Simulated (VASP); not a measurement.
# N (P-1) in VASP: further runs, part 2 of 2

VASP 6.6.1. Earlier steps stand in the parts before.

### Step 3. Single point, PBEsol (the part above a cut slid along it)

Contents of INCAR:

```
SYSTEM = N
ALGO     = Normal         ! electronic algorithm
EDIFF    = 1E-6           ! SCF threshold, eV
ENCUT    = 520            ! plane-wave cutoff, eV
GGA      = PS             ! functional
ISIF     = 2              ! what is computed and relaxed
ISMEAR   = 0              ! smearing method
LASPH    = .TRUE.         ! aspherical terms in the spheres
LCHARG   = .FALSE.        ! write CHGCAR
LREAL    = .FALSE.        ! projectors in reciprocal space
LWAVE    = .FALSE.        ! write WAVECAR
NBANDS   = 30             ! bands
NELM     = 60             ! most SCF steps
PREC     = Accurate       ! precision mode
SIGMA    = 0.05           ! smearing width, eV
```

Contents of KPOINTS:

```
k-points
0
G
  6 6 2
  0 0 0
```

Contents of POSCAR:

```
N
1.0
   -4.6258169325      0.0000000000      0.0000000000
   -2.3129084662     -4.0060749768      0.0000000000
   -0.9637118609      1.6691979070     17.2224973438
N
8
Direct
    0.0231858874      0.6434807792      0.7443538701
    0.1928101617      0.4738565049      0.3372556119
    0.0497958192      0.6168708474      0.6804900338
    0.2194200935      0.4472465732      0.2733917756
    0.6109556322      0.7223777011      0.1337064827
    0.4413313579      0.8920019754      0.5408047410
    0.6375655640      0.6957677693      0.0698426464
    0.4679412897      0.8653920436      0.4769409047
```

Potentials or basis: VASP PAW PBE potentials, release 64 (N).

Run with:

```
$ cat potpaw_PBE.64/N/POTCAR > POTCAR
$ mpirun -np 1 vasp_std > vasp.out
```

OUTCAR:

```text
SYSTEM = N
   EDIFF = 1E-6
   ENCUT = 520
   GGA = PS
   ISIF = 2
   ISMEAR = 0
   LASPH = .TRUE.
   LREAL = .FALSE.
   NELM = 60
   PREC = Accurate

 ion  position               nearest neighbor table
   1  0.023  0.643  0.744-   3 1.10
   2  0.193  0.474  0.337-   4 1.10
   3  0.050  0.617  0.680-   1 1.10
   4  0.219  0.447  0.273-   2 1.10
   5  0.611  0.722  0.134-   7 1.10
   6  0.441  0.892  0.541-   8 1.10
   7  0.638  0.696  0.070-   5 1.10
   8  0.468  0.865  0.477-   6 1.10

  LATTYP: Found a base centered monoclinic cell.
 ALAT       =     4.6258169325
 B/A-ratio  =     1.7320508076
 C/A-ratio  =     3.7463682662
 COS(beta)  =    -0.1112188224

  Lattice vectors:

 A1 = (  -2.3129084662,  -4.0060749768,   0.0000000000)
 A2 = (   4.6258169325,   0.0000000000,   0.0000000000)
 A3 = (  -0.9637118609,   1.6691979070,  17.2224973438)

Analysis of symmetry for initial positions (statically):
=====================================================================
 Subroutine PRICEL returns:
 Original cell was already a primitive cell.

 Routine SETGRP: Setting up the symmetry group for a
 base centered monoclinic supercell.

 Subroutine GETGRP returns: Found  2 space group operations
 (whereof  1 operations were pure point group operations)
 out of a pool of  4 trial point group operations.

The static configuration has the point symmetry C_1 .
 The point group associated with its full space group is S_2 .

Analysis of symmetry for dynamics (positions and initial velocities):
=====================================================================
 Subroutine PRICEL returns:
 Original cell was already a primitive cell.

 Routine SETGRP: Setting up the symmetry group for a
 base centered monoclinic supercell.

 Subroutine GETGRP returns: Found  2 space group operations
 (whereof  1 operations were pure point group operations)
 out of a pool of  4 trial point group operations.

The dynamic configuration has the point symmetry C_1 .
 The point group associated with its full space group is S_2 .

 Subroutine INISYM returns: Found  2 space group operations
 (whereof  1 operations are pure point group operations),
 and found     1 'primitive' translations

----------------------------------------------------------------------------------------

                                     Primitive cell

  volume of cell :     319.1565

  direct lattice vectors                    reciprocal lattice vectors
    -4.625816933  0.000000000  0.000000000    -0.216178032  0.124810445 -0.024193162
    -2.312908466 -4.006074977  0.000000000     0.000000000 -0.249620890  0.024193162
    -0.963711861  1.669197907 17.222497344     0.000000000  0.000000000  0.058063589

  length of vectors
     4.625816933  4.625816932 17.330013761     0.250790545  0.250790545  0.058063589

  position of ions in fractional coordinates (direct lattice)
     0.023185887  0.643480779  0.744353870
     0.192810162  0.473856505  0.337255612
[... 43 lines left out ...]

 Following reciprocal coordinates:
            Coordinates               Weight
  0.000000  0.000000  0.000000      1.000000
  0.166667 -0.000000  0.000000      2.000000
  0.000000  0.166667 -0.000000      2.000000
  0.333333 -0.000000  0.000000      2.000000
  0.000000  0.333333 -0.000000      2.000000
  0.500000 -0.000000  0.000000      1.000000
[... 16 lines left out ...]
  0.000000  0.166667  0.500000      2.000000
  0.333333 -0.000000  0.500000      2.000000
 [... further k-points ...]
   k-points           NKPTS =     40   k-points in BZ     NKDIM =     40   number of bands    NBANDS=     30
   number of dos      NEDOS =    301   number of ions     NIONS =      8
   total plane-waves  NPLWV = 181440
   dimension x,y,z NGX =    36 NGY =   36 NGZ =  140
   dimension x,y,z NGXF=    72 NGYF=   72 NGZF=  280
   ions per type =               8
   NGX,Y,Z   is equivalent  to a cutoff of  12.94, 12.94, 13.43 a.u.
   NGXF,Y,Z  is equivalent  to a cutoff of  25.88, 25.88, 26.86 a.u.
 SYSTEM =  N
   PREC   = accura    normal or accurate (medium, high low for compatibility)
   ISTART =      0    job   : 0-new  1-cont  2-samecut
   ICHARG =      2    charge: 1-file 2-atom 10-const
   ISPIN  =      1    spin polarized calculation?
   LNONCOLLINEAR =      F non collinear calculations
   LSORBIT =      F    spin-orbit coupling
   LASPH  =      T    aspherical Exc in radial PAW
   ENCUT  =  520.0 eV  38.22 Ry    6.18 a.u.   8.60  8.60 32.22*2*pi/ulx,y,z
   NELM   =     60;   NELMIN=  2; NELMDL= -5     # of ELM steps
   EDIFF  = 0.1E-05   stopping-criterion for ELM
   LREAL  =      F    real-space projection
   EDIFFG = 0.1E-04   stopping-criterion for IOM
   NSW    =      0    number of steps for IOM
   IBRION =     -1    ionic relax: 0-MD 1-quasi-New 2-CG
   NFREE  =      0    steps in history (QN), initial steepest desc. (CG)
   ISIF   =      2    stress and relaxation
   ISYM   =      2    0-nonsym 1-usesym 2-fastsym
   POTIM  = 0.5000    time-step for ionic-motion
   TEBEG  =    0.0;   TEEND  =   0.0 temperature during run
   PSTRESS=    0.0 pullay stress
   NELECT =      40.0000    total number of electrons
   NUPDOWN=      -1.0000    fix difference up-down
   EMIN   =  10.00;   EMAX   =-10.00  energy-range for DOS
   EFERMI =   0.00;   METHOD = LEGACY
   ISMEAR =     0;   SIGMA  =   0.05  broadening in eV -4-tet -1-fermi 0-gaus
   EFERMI_NEDOS =   21; number of points for ismear=-14 and -15
   IALGO  =     38    algorithm
   IMIX   =      4    mixing-type and parameters
     AMIX     =   0.40;   BMIX     =  1.00
     AMIX_MAG =   1.60;   BMIX_MAG =  1.00
  volume/ion in A,a.u.               =      39.89       269.22
  Fermi-wavevector in a.u.,A,eV,Ry     =   0.819270  1.548195  9.132271  0.671203
  Thomas-Fermi vector in A             =   1.930045
   LORBIT       =      0    0 simple, 1 ext, 2 COOP (PROOUT), +10 PAW based schemes
   GGA     = PS    functional components
   LHFCALC =     F    Hartree Fock is set to
   AEXX    =    0.0000 exact exchange contribution
   IVDW    =     0    specifies the selected vdW correction
   LEPSILON=     F    determine dielectric tensor
   LRPA    =     F    only Hartree local field effects (RPA)
 non-spin polarized calculation
 Gauss-broadening in eV      SIGMA  =   0.05
  energy-cutoff  :      520.00
  volume of cell :      319.16
 maximum number of plane-waves:      8634
 NGX is ok and might be reduce to    36

 number of electron      39.9999999 magnetization

 Free energy of the ion-electron system (eV)
  ---------------------------------------------------
  ext. energy  EPLUGINS =         0.00000000
  ---------------------------------------------------
  free energy    TOTEN  =       -68.24383501 eV

  energy without entropy =      -68.24383501  energy(sigma->0) =      -68.24383501

 E-fermi :  -7.6973     XC(G=0):  -4.4030

 val. band max:       -7.9611702730   @ k =   0.0000   0.0000   0.0000
 cond. band min:      -0.4978359821   @ k =  -0.3333   0.3333  -0.0000
 fundamental gap:      7.4633342909
 Fermi energy:        -7.6973394204

 k-point     1 :       0.0000    0.0000    0.0000
  band No.  band energies     occupation
      1     -26.4132      2.00000
      2     -26.4067      2.00000
      3     -26.3981      2.00000
      4     -26.3974      2.00000
      5     -11.6398      2.00000
      6     -11.5213      2.00000
[... 781 lines left out ...]
     29       2.3551      0.00000
     30       2.6214      0.00000

 [... further k-points ...]

------------------------ aborting loop because EDIFF is reached ----------------------------------------

  FORCE on cell =-STRESS in cart. coord.  units (eV):
  Direction    XX          YY          ZZ          XY          YZ          ZX
  --------------------------------------------------------------------------------------
  -------------------------------------------------------------------------------------
  Total       -0.1941052     -0.1945357      7.9380738      0.0002150     -0.0001193      0.0002317
  in kB       -0.9744155     -0.9765766     39.8494263      0.0010792     -0.0005986      0.0011634
  external PRESSURE =      12.6328114 kB  Pullay stress =       0.0000000 kB

 VOLUME and BASIS-vectors are now :
 -----------------------------------------------------------------------------
  energy-cutoff  :      520.00
  volume of cell :      319.16
      direct lattice vectors                 reciprocal lattice vectors
    -4.625816933  0.000000000  0.000000000    -0.216178032  0.124810445 -0.024193162
    -2.312908466 -4.006074977  0.000000000     0.000000000 -0.249620890  0.024193162
    -0.963711861  1.669197907 17.222497344     0.000000000  0.000000000  0.058063589

 POSITION                                       TOTAL-FORCE (eV/Angst)
 -----------------------------------------------------------------------------------
     -2.31291     -1.33536     12.81963        -0.000172     -0.000074      1.892003
     -2.31291     -1.33536      5.80838        -0.000002      0.000004      1.882450
     -2.31291     -1.33536     11.71974         0.000122      0.000008     -1.892099
     -2.31291     -1.33536      4.70849        -0.000008      0.000015     -1.882672
     -4.62582     -2.67072      2.30276        -0.000122     -0.000008      1.892099
     -4.62582     -2.67072      9.31401         0.000008     -0.000015      1.882672
     -4.62582     -2.67072      1.20286         0.000172      0.000074     -1.892003
     -4.62582     -2.67072      8.21411         0.000002     -0.000004     -1.882450
 -----------------------------------------------------------------------------------
    total drift:                               -0.000001      0.000002     -0.000028

  FREE ENERGIE OF THE ION-ELECTRON SYSTEM (eV)
  ---------------------------------------------------
  free  energy   TOTEN  =       -68.2438350119 eV

  energy  without entropy=      -68.2438350119  energy(sigma->0) =      -68.24383501
```

Wall time 13 min (1 thread of Intel Xeon 8259CL, shared host); peak memory 0.58 GiB.

Results:

| Quantity | Value |
| --- | --- |
| Free energy | -68.2438 eV |
| Pressure | 1.3 GPa |
| Largest force | 1.892 eV/Å |
| Band gap on the k mesh | 7.46 eV (least direct gap 7.67 eV) |

Forces in eV/Å, atoms in the order of the input:
```
N    0.000  0.000  1.892
N    0.000  0.000  1.882
N    0.000  0.000 -1.892
N    0.000  0.000 -1.883
N    0.000  0.000  1.892
N    0.000  0.000  1.883
N    0.000  0.000 -1.892
N    0.000  0.000 -1.882
```

Caveat: the cell differs from its parent crystal (the part above a cut slid along it); the standard files for N, O and F lose accuracy on very short bonds; this functional lacks dispersion, which holds the molecules together, so the pressure and a relaxed volume are unreliable; the PAW data sets were made with another functional, which shifts forces and pressure a little. A k mesh can miss the band edges.
